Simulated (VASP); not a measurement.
Input of a VASP 6.6.1 run:

POSCAR

```
HfO2
1.0
    5.2465054079      0.0000000000      0.0000000000
    0.0000000000      5.0303679179      0.0000000000
    0.0000000000      0.0000000000      5.0592999123
Hf O
4 8
Direct
    0.0325089207      0.2670180859      0.2410877185
    0.4674910793      0.2670180859      0.7410877185
    0.5325089207      0.7329819141      0.2410877185
    0.9674910793      0.7329819141      0.7410877185
    0.3670345752      0.0700138340      0.3807677166
    0.1329654248      0.0700138340      0.8807677166
    0.7321739057      0.4610930306      0.4911445648
    0.7678260943      0.4610930306      0.9911445648
    0.2678260943      0.5389069694      0.9911445648
    0.2321739057      0.5389069694      0.4911445648
    0.8670345752      0.9299861660      0.3807677166
    0.6329654248      0.9299861660      0.8807677166
```

Contents of INCAR.step1:

```
SYSTEM = HfO2
PREC = Accurate
ENCUT = 520
ISMEAR = 0
SIGMA = 0.01
LREAL = .FALSE.
LASPH = .TRUE.
NELM = 80
NBANDS = 56
GGA = PE
ALGO = Normal
EDIFF = 1E-4
LWAVE = .TRUE.
LCHARG = .FALSE.
```

File INCAR.step2:

```
SYSTEM = HfO2
PREC = Accurate
ENCUT = 520
EDIFF = 1E-7
ISMEAR = 0
SIGMA = 0.01
LREAL = .FALSE.
LASPH = .TRUE.
NELM = 80
ALGO = Normal
ISIF = 2
LWAVE = .FALSE.
LCHARG = .FALSE.
METAGGA = R2SCAN
LMIXTAU = .TRUE.
NBANDS = 56
ISTART = 1
```

The input KPOINTS:

```
Automatic mesh
0
G
  4 4 4
  0 0 0
```

Potentials or basis: VASP PAW PBE potentials, release 64 (Hf_pv, O).

Launch:

```bash
$ cat potpaw_PBE.64/Hf_pv/POTCAR potpaw_PBE.64/O/POTCAR > POTCAR
$ cp INCAR.step1 INCAR
$ mpirun -np 1 vasp_std > vasp.out
$ cp INCAR.step2 INCAR
$ mpirun -np 1 vasp_std > vasp.out
```

(1) What does it give for the band gap on the k mesh?

(2) Predict the pressure.

(3) Estimate the largest force.

Answers

(1) 4.94 eV (least direct gap 5.14 eV).

(2) -3.5 GPa.

(3) 0.066 eV/Å.

Caveat: the cell stands under tension; the PAW data sets were made with another functional, which shifts forces and pressure a little; spin-orbit coupling is left out, which moves the levels of the heavy elements.

Cost: the r2SCAN single point behind this (12 atoms in its input) took 8.5 min of wall time on one MPI rank of AMD EPYC 9R45 (Zen 5). The host was shared with other jobs, which can slow a run.
